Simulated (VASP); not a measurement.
# C (P6_3/mmc) in VASP: a series of runs

Runs on C. Level: LDA. Tasks: single point.

All numbers are computed with VASP 6.6.1; they aren't measurements. Logs are shortened: lines on timing, memory, paths and dates and some standing lists are left out, and cuts for length are marked.

**1. The cell of the first run**

It takes space group P6_3/mmc (No. 194, hexagonal). The conventional cell has a = 2.510 Å, b = 2.510 Å, c = 4.160 Å, α = 90.00°, β = 90.00°, γ = 120.00°. C (site symmetry 3m) has 4 C at 1.52 to 1.62 Å within 2.0 Å.

**2. Single point, LDA**

INCAR

```
SYSTEM = C
PREC     = Accurate       ! precision mode
ENCUT    = 600            ! plane-wave cutoff, eV
EDIFF    = 1E-6           ! SCF threshold, eV
ISMEAR   = 0              ! smearing method
SIGMA    = 0.01           ! smearing width, eV
LREAL    = .FALSE.        ! projectors in reciprocal space
LASPH    = .TRUE.         ! aspherical terms in the spheres
NELM     = 120            ! most SCF steps
ALGO     = Normal         ! electronic algorithm
ISIF     = 2              ! what is computed and relaxed
LWAVE    = .FALSE.        ! write WAVECAR
LCHARG   = .TRUE.         ! write CHGCAR
GGA      = CA             ! functional
LELF     = .TRUE.         ! ELF
LVHAR    = .TRUE.       
NBANDS   = 16             ! bands
GGA_COMPAT= .FALSE.
```

KPOINTS

```
regular mesh
0
G
  12 12 8
  0 0 0
```

POSCAR

```
C
1.0
    2.5100000000      0.0000000000      0.0000000000
   -1.2550000000      2.1737237635      0.0000000000
    0.0000000000      0.0000000000      4.1600000000
C
4
Direct
    0.3333333333      0.6666666667      0.0552884600
    0.6666666667      0.3333333333      0.5552884600
    0.6666666667      0.3333333333      0.9447115400
    0.3333333333      0.6666666667      0.4447115400
```

Potentials or basis: VASP PAW LDA potentials, release 64 (C).

The run is started by

```bash
$ cat potpaw_LDA.64/C/POTCAR > POTCAR
$ mpirun -np 1 vasp_std > vasp.out
```

OUTCAR:

```text
SYSTEM = C
   PREC = Accurate
   ENCUT = 600
   EDIFF = 1E-6
   ISMEAR = 0
   LREAL = .FALSE.
   LASPH = .TRUE.
   NELM = 120
   ISIF = 2
   GGA = CA

 ion  position               nearest neighbor table
   1  0.333  0.667  0.055-   3 1.52   3 1.52   3 1.52   4 1.62
   2  0.667  0.333  0.555-   4 1.52   4 1.52   4 1.52   3 1.62
   3  0.667  0.333  0.945-   1 1.52   1 1.52   1 1.52   2 1.62
   4  0.333  0.667  0.445-   2 1.52   2 1.52   2 1.52   1 1.62

  LATTYP: Found a hexagonal cell.
 ALAT       =     2.5100000000
 C/A-ratio  =     1.6573705179

  Lattice vectors:

 A1 = (   2.5100000000,   0.0000000000,   0.0000000000)
 A2 = (  -1.2550000000,   2.1737237635,   0.0000000000)
 A3 = (   0.0000000000,   0.0000000000,   4.1600000000)

Analysis of symmetry for initial positions (statically):
=====================================================================
 Subroutine PRICEL returns:
 Original cell was already a primitive cell.

 Routine SETGRP: Setting up the symmetry group for a
 hexagonal supercell.

 Subroutine GETGRP returns: Found 24 space group operations
 (whereof 12 operations were pure point group operations)
 out of a pool of 24 trial point group operations.

The static configuration has the point symmetry D_3d.
 The point group associated with its full space group is D_6h.

Analysis of symmetry for dynamics (positions and initial velocities):
=====================================================================
 Subroutine PRICEL returns:
 Original cell was already a primitive cell.

 Routine SETGRP: Setting up the symmetry group for a
 hexagonal supercell.

 Subroutine GETGRP returns: Found 24 space group operations
 (whereof 12 operations were pure point group operations)
 out of a pool of 24 trial point group operations.

The dynamic configuration has the point symmetry D_3d.
 The point group associated with its full space group is D_6h.

 Subroutine INISYM returns: Found 24 space group operations
 (whereof 12 operations are pure point group operations),
 and found     1 'primitive' translations

----------------------------------------------------------------------------------------

                                     Primitive cell

  volume of cell :      22.6972

  direct lattice vectors                    reciprocal lattice vectors
     2.510000000  0.000000000  0.000000000     0.398406375  0.230020028  0.000000000
    -1.255000000  2.173723763  0.000000000     0.000000000  0.460040055  0.000000000
     0.000000000  0.000000000  4.160000000     0.000000000  0.000000000  0.240384615

  length of vectors
     2.510000000  2.510000000  4.160000000     0.460040055  0.460040055  0.240384615

  position of ions in fractional coordinates (direct lattice)
     0.333333333  0.666666667  0.055288460
     0.666666667  0.333333333  0.555288460
     0.666666667  0.333333333  0.944711540
     0.333333333  0.666666667  0.444711540

  ion indices of the primitive-cell ions
   primitive index   ion index
                 1           1
                 2           2
                 3           3
                 4           4

----------------------------------------------------------------------------------------

 KPOINTS: regular mesh

Automatic generation of k-mesh.
 Grid dimensions read from file:
 generate k-points for:   12   12    8

 Generating k-lattice:

  Cartesian coordinates                     Fractional coordinates (reciprocal lattice)
     0.033200531  0.019168336  0.000000000     0.083333333  0.000000000  0.000000000
     0.000000000  0.038336671  0.000000000     0.000000000  0.083333333  0.000000000
     0.000000000  0.000000000  0.030048077     0.000000000  0.000000000  0.125000000

  Length of vectors
     0.038336671  0.038336671  0.030048077

  Shift w.r.t. Gamma in fractional coordinates (k-lattice)
     0.000000000  0.000000000  0.000000000

 Subroutine IBZKPT returns following result:
 ===========================================

 Found     95 irreducible k-points:

 Following reciprocal coordinates:
            Coordinates               Weight
  0.000000  0.000000  0.000000      1.000000
  0.083333 -0.000000  0.000000      6.000000
  0.166667 -0.000000  0.000000      6.000000
  0.250000 -0.000000  0.000000      6.000000
  0.333333 -0.000000  0.000000      6.000000
  0.416667 -0.000000  0.000000      6.000000
[... 16 lines left out ...]
  0.250000 -0.000000  0.125000     12.000000
  0.333333 -0.000000  0.125000     12.000000
 [... further k-points ...]
   k-points           NKPTS =     95   k-points in BZ     NKDIM =     95   number of bands    NBANDS=     16
   number of dos      NEDOS =    301   number of ions     NIONS =      4
   total plane-waves  NPLWV =  14400
   dimension x,y,z NGX =    20 NGY =   20 NGZ =   36
   dimension x,y,z NGXF=    40 NGYF=   40 NGZF=   72
   ions per type =               4
   NGX,Y,Z   is equivalent  to a cutoff of  13.25, 13.25, 14.39 a.u.
   NGXF,Y,Z  is equivalent  to a cutoff of  26.49, 26.49, 28.77 a.u.
 SYSTEM =  C
   PREC   = accura    normal or accurate (medium, high low for compatibility)
   ISTART =      0    job   : 0-new  1-cont  2-samecut
   ICHARG =      2    charge: 1-file 2-atom 10-const
   ISPIN  =      1    spin polarized calculation?
   LNONCOLLINEAR =      F non collinear calculations
   LSORBIT =      F    spin-orbit coupling
   LASPH  =      T    aspherical Exc in radial PAW
   ENCUT  =  600.0 eV  44.10 Ry    6.64 a.u.   5.01  5.01  8.31*2*pi/ulx,y,z
   NELM   =    120;   NELMIN=  2; NELMDL= -5     # of ELM steps
   EDIFF  = 0.1E-05   stopping-criterion for ELM
   LREAL  =      F    real-space projection
   EDIFFG = 0.1E-04   stopping-criterion for IOM
   NSW    =      0    number of steps for IOM
   IBRION =     -1    ionic relax: 0-MD 1-quasi-New 2-CG
   NFREE  =      0    steps in history (QN), initial steepest desc. (CG)
   ISIF   =      2    stress and relaxation
   ISYM   =      2    0-nonsym 1-usesym 2-fastsym
   POTIM  = 0.5000    time-step for ionic-motion
   TEBEG  =    0.0;   TEEND  =   0.0 temperature during run
   PSTRESS=    0.0 pullay stress
   NELECT =      16.0000    total number of electrons
   NUPDOWN=      -1.0000    fix difference up-down
   EMIN   =  10.00;   EMAX   =-10.00  energy-range for DOS
   EFERMI =   0.00;   METHOD = LEGACY
   ISMEAR =     0;   SIGMA  =   0.01  broadening in eV -4-tet -1-fermi 0-gaus
   EFERMI_NEDOS =   21; number of points for ismear=-14 and -15
   IALGO  =     38    algorithm
   IMIX   =      4    mixing-type and parameters
     AMIX     =   0.40;   BMIX     =  1.00
     AMIX_MAG =   1.60;   BMIX_MAG =  1.00
  volume/ion in A,a.u.               =       5.67        38.29
  Fermi-wavevector in a.u.,A,eV,Ry     =   1.456994  2.753319 28.882866  2.122831
  Thomas-Fermi vector in A             =   2.573847
   LORBIT       =      0    0 simple, 1 ext, 2 COOP (PROOUT), +10 PAW based schemes
   GGA     = CA    functional components
   LHFCALC =     F    Hartree Fock is set to
   AEXX    =    0.0000 exact exchange contribution
   IVDW    =     0    specifies the selected vdW correction
   LEPSILON=     F    determine dielectric tensor
   LRPA    =     F    only Hartree local field effects (RPA)
 non-spin polarized calculation
 Gauss-broadening in eV      SIGMA  =   0.01
  energy-cutoff  :      600.00
  volume of cell :       22.70
 maximum number of plane-waves:       777
 NGX is ok and might be reduce to    20

 number of electron      16.0000003 magnetization

 Free energy of the ion-electron system (eV)
  ---------------------------------------------------
  ext. energy  EPLUGINS =         0.00000000
  ---------------------------------------------------
  free energy    TOTEN  =       -40.25831599 eV

  energy without entropy =      -40.25831599  energy(sigma->0) =      -40.25831599

 E-fermi :  10.7110     XC(G=0): -13.4880

 val. band max:       10.5875241766   @ k =   0.0000   0.0000   0.0000
 cond. band min:      13.8684199539   @ k =   0.3333   0.3333   0.0000
 fundamental gap:      3.2808957773
 Fermi energy:        10.7109592215

 k-point     1 :       0.0000    0.0000    0.0000
  band No.  band energies     occupation
      1     -11.6363      2.00000
      2      -6.1013      2.00000
      3      -3.3059      2.00000
      4       6.7096      2.00000
      5       6.7096      2.00000
      6       9.4807      2.00000
[... 8 lines left out ...]
     15      24.5054      0.00000
     16      26.7835      0.00000

 k-point     2 :       0.0833   -0.0000    0.0000
  band No.  band energies     occupation
      1     -11.4649      2.00000
      2      -5.9497      2.00000
      3      -3.1385      2.00000
      4       5.8765      2.00000
      5       6.3552      2.00000
      6       8.8012      2.00000
[... 8 lines left out ...]
     15      24.6944      0.00000
     16      26.5559      0.00000

 k-point     3 :       0.1667   -0.0000    0.0000
  band No.  band energies     occupation
      1     -10.9526      2.00000
      2      -5.4962      2.00000
      3      -2.6455      2.00000
      4       3.9075      2.00000
      5       5.5460      2.00000
      6       7.1846      2.00000
[... 8 lines left out ...]
     15      25.2195      0.00000
     16      25.2602      0.00000

 k-point     4 :       0.2500   -0.0000    0.0000
  band No.  band energies     occupation
      1     -10.1058      2.00000
      2      -4.7459      2.00000
      3      -1.8718      2.00000
      4       1.5517      2.00000
      5       4.6675      2.00000
      6       5.1882      2.00000
[... 8 lines left out ...]
     15      24.3346      0.00000
     16      24.8453      0.00000
[... 324 lines left out ...]
 k-point    22 :       0.1667   -0.0000    0.1250
  band No.  band energies     occupation
      1     -10.8470      2.00000
      2      -6.1591      2.00000
      3      -1.8070      2.00000
      4       3.9947      2.00000
      5       5.6286      2.00000
      6       6.9666      2.00000
[... 8 lines left out ...]
     15      25.1500      0.00000
     16      25.2487      0.00000

 k-point    23 :       0.2500   -0.0000    0.1250
  band No.  band energies     occupation
      1     -10.0010      2.00000
      2      -5.3829      2.00000
      3      -1.0825      2.00000
      4       1.6558      2.00000
      5       4.7524      2.00000
      6       4.9176      2.00000
[... 8 lines left out ...]
     15      23.7374      0.00000
     16      25.4226      0.00000

 k-point    24 :       0.3333   -0.0000    0.1250
  band No.  band energies     occupation
      1      -8.8364      2.00000
      2      -4.3190      2.00000
      3      -1.0981      2.00000
      4       0.2682      2.00000
      5       2.8109      2.00000
      6       4.0316      2.00000
[... 8 lines left out ...]
     15      24.7350      0.00000
     16      26.3363      0.00000

 [... further k-points ...]

------------------------ aborting loop because EDIFF is reached ----------------------------------------

  FORCE on cell =-STRESS in cart. coord.  units (eV):
  Direction    XX          YY          ZZ          XY          YZ          ZX
  --------------------------------------------------------------------------------------
  -------------------------------------------------------------------------------------
  Total       -1.6509353     -1.6509353     -0.6616730      0.0000000      0.0000000      0.0000000
  in kB     -116.5384503   -116.5384503    -46.7070690      0.0000000      0.0000000      0.0000000
  external PRESSURE =     -93.2613232 kB  Pullay stress =       0.0000000 kB

 VOLUME and BASIS-vectors are now :
 -----------------------------------------------------------------------------
  energy-cutoff  :      600.00
  volume of cell :       22.70
      direct lattice vectors                 reciprocal lattice vectors
     2.510000000  0.000000000  0.000000000     0.398406375  0.230020028  0.000000000
    -1.255000000  2.173723763  0.000000000     0.000000000  0.460040055  0.000000000
     0.000000000  0.000000000  4.160000000     0.000000000  0.000000000  0.240384615

 POSITION                                       TOTAL-FORCE (eV/Angst)
 -----------------------------------------------------------------------------------
     -0.00000      1.44915      0.23000        -0.000000      0.000000      1.965465
      1.25500      0.72457      2.31000        -0.000000      0.000000      1.965465
      1.25500      0.72457      3.93000         0.000000     -0.000000     -1.965465
     -0.00000      1.44915      1.85000         0.000000      0.000000     -1.965465
 -----------------------------------------------------------------------------------
    total drift:                               -0.000000      0.000000     -0.000000

  FREE ENERGIE OF THE ION-ELECTRON SYSTEM (eV)
  ---------------------------------------------------
  free  energy   TOTEN  =       -40.2583159860 eV

  energy  without entropy=      -40.2583159860  energy(sigma->0) =      -40.25831599
```

Run time: 34 s. Hardware: 1 thread of Intel Xeon 8481C, shared host; peak memory 0.14 GiB.

Results:

```yaml
Free_energy: -40.2583 eV
Pressure: -9.3 GPa
Largest_force: 1.965 eV/Å
Band_gap_on_the_k_mesh: 3.28 eV (least direct gap 3.87 eV)
```

Forces on the atoms (eV/Å):
```
C    0.000  0.000  1.965
C    0.000  0.000  1.965
C    0.000  0.000 -1.965
C    0.000  0.000 -1.965
```

Levels at points of the mesh, in eV from the valence-band top:
| k point | band 4 | band 5 | band 6 | band 7 | band 8 | band 9 | band 10 | band 11 | band 12 | band 13 |
| --- | --- | --- | --- | --- | --- | --- | --- | --- | --- | --- |
| (0.00, 0.00, 0.00) | -3.88 | -3.88 | -1.11 | -1.11 | 0.00 | 3.87 | 4.63 | 4.63 | 7.48 | 8.72 |
| (0.50, 0.00, 0.00) | -10.78 | -9.40 | -7.26 | -6.02 | -4.21 | 3.70 | 7.22 | 8.24 | 8.65 | 9.98 |
| (0.00, 0.00, 0.50) | -7.19 | -2.72 | -2.72 | -2.72 | -2.72 | 6.61 | 6.61 | 6.61 | 6.61 | 6.76 |
| (0.50, 0.00, 0.50) | -13.65 | -5.98 | -5.98 | -4.90 | -4.90 | 4.83 | 4.83 | 5.88 | 5.88 | 12.54 |

Caveat: the stress differs along the axes, from -12 to -5 GPa; forces of over 1 eV/Å act on the atoms, so gaps and moduli don't describe the material at rest.

[end of part 1 of 2]
